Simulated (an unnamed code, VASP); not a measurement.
**AlP: VASP beside the unnamed code**

Contents of INCAR:

```
SYSTEM = AlP
PREC = Accurate ; ENCUT = 500
EDIFF = 1E-6 ; ISMEAR = -1
SIGMA = 0.06 ; LREAL = .FALSE.
LASPH = .TRUE. ; NELM = 120
ALGO = Normal ; ISIF = 2
LWAVE = .FALSE. ; LCHARG = .FALSE.
GGA = PE ; NBANDS = 11
GGA_COMPAT = .FALSE.
```

KPOINTS

```
regular mesh
0
G
  6 6 6
  0 0 0
```

Contents of POSCAR:

```
AlP
1.0
    0.0000000000      2.7255000000      2.7255000000
    2.7255000000      0.0000000000      2.7255000000
    2.7255000000      2.7255000000      0.0000000000
P Al
1 1
Direct
    0.7500000000      0.7500000000      0.7500000000
    0.0000000000      0.0000000000      0.0000000000
```

input.yaml

```yaml
crystal:
  lattice:
    - [0.0, 2.7255, 2.7255]
    - [2.7255, 0.0, 2.7255]
    - [2.7255, 2.7255, 0.0]
  atoms:
    - { symbol: P, position: [0.75, 0.75, 0.75] }
    - { symbol: Al, position: [0.0, 0.0, 0.0] }
kpoints:
  mp_grid: { grid: [6, 6, 6] }
scf:
  occupations: { method: fermi_dirac, width: 0.06 }
hamiltonian:
  xc: pbe
  pseudopotentials: { kind: all_electron, lapw: { basis_error: 0.004 } }
output:
  forces: true
  stress: true
  eigenvalues: true
```

Alike in both runs: task single point; functional PBE; k mesh 6 × 6 × 6; occupations fermi-dirac, width 0.06 eV; no spin polarisation.

|  | VASP | unnamed code |
| --- | --- | --- |
| version | VASP 6.6.1 | unnamed code |
| potentials or method | VASP PAW PBE potentials, release 64 (P, Al), cutoff 500 eV | all-electron LAPW, scalar-relativistic |

The unnamed code gave:

```
gap on the k mesh at the Fermi level (eV) : 1.57
least direct gap on the mesh (eV)         : 3.34
pressure (GPa)                            : 2.7
```

Question: What did VASP give for the same quantities?

Answer: gap on the k mesh at the Fermi level (eV): 1.57; least direct gap on the mesh (eV): 3.35; pressure (GPa): 2.7.

The unnamed code ran all-electron here, and VASP with PAW potentials.

Cost of the runs:

|  | VASP | unnamed code |
| --- | --- | --- |
| wall time | not given | 1.9 s |
| run on | 1 core | 1 thread |
| processor | Intel Xeon Platinum 8488C (Sapphire Rapids) | Arm Neoverse V2 |
| launch command | `mpirun -np 1 vasp_std > vasp.out` | `dft run input.yaml --threads 1 --pin off --max-ram 3072MiB --backend cpu --events-out ev --progress --plain --runs-dir out` |

Each run was timed once on a shared host, so it is rough. A run may also have computed things that aren't shown. The unnamed code was a development build.
